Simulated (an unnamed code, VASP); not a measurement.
# One calculation of BaTe, two programs

```
Ba Te
1.0
     0.00000    3.47137    3.47137
     3.47137    0.00000    3.47137
     3.47137    3.47137    0.00000
Ba Te
1 1
Cartesian
  0.0000 0.0000 0.0000
  3.4714 3.4714 3.4714
```

Alike in both runs: task single point; functional PBEsol; k mesh 6 × 6 × 6; non-collinear spin, spin-orbit coupling.

```csv
,VASP,unnamed code
version,VASP 6.6.1,unnamed code
potentials or method,"VASP PAW PBE potentials, release 64 (Ba_sv, Te)","PAW with the unnamed code's default frozen-core files, fully relativistic files with spin-orbit coupling"
plane-wave cutoff (eV),520,420
occupations,"gaussian, width 0.01 eV",fixed
valence electrons in the cell,16,26
```

```csv
,VASP,unnamed code,unnamed code less VASP
pressure (GPa),0.4,0.0,-0.39
```

VASP's potentials were made for PBE, not for PBEsol. VASP's potentials hold 16 valence electrons a cell and the unnamed code's 26, so a difference there can come from the potentials and not from the codes.

How long it took:

|  | VASP | unnamed code |
| --- | --- | --- |
| wall time | not given | 33 s |
| run on | 1 core | 1 thread |
| processor | Intel Xeon 6975P-C (Granite Rapids) | Arm Neoverse V1 |
| launch command | `mpirun -np 1 vasp_ncl > vasp.out` | `dft run input.yaml --threads 1 --pin off --max-ram 3072MiB --backend cpu --events-out ev --progress --plain --runs-dir out` |

Each time is that of a single run on a shared host, so it is rough. A run may also have computed things that aren't shown. The unnamed code was a development build. These times show the scale of the cost.
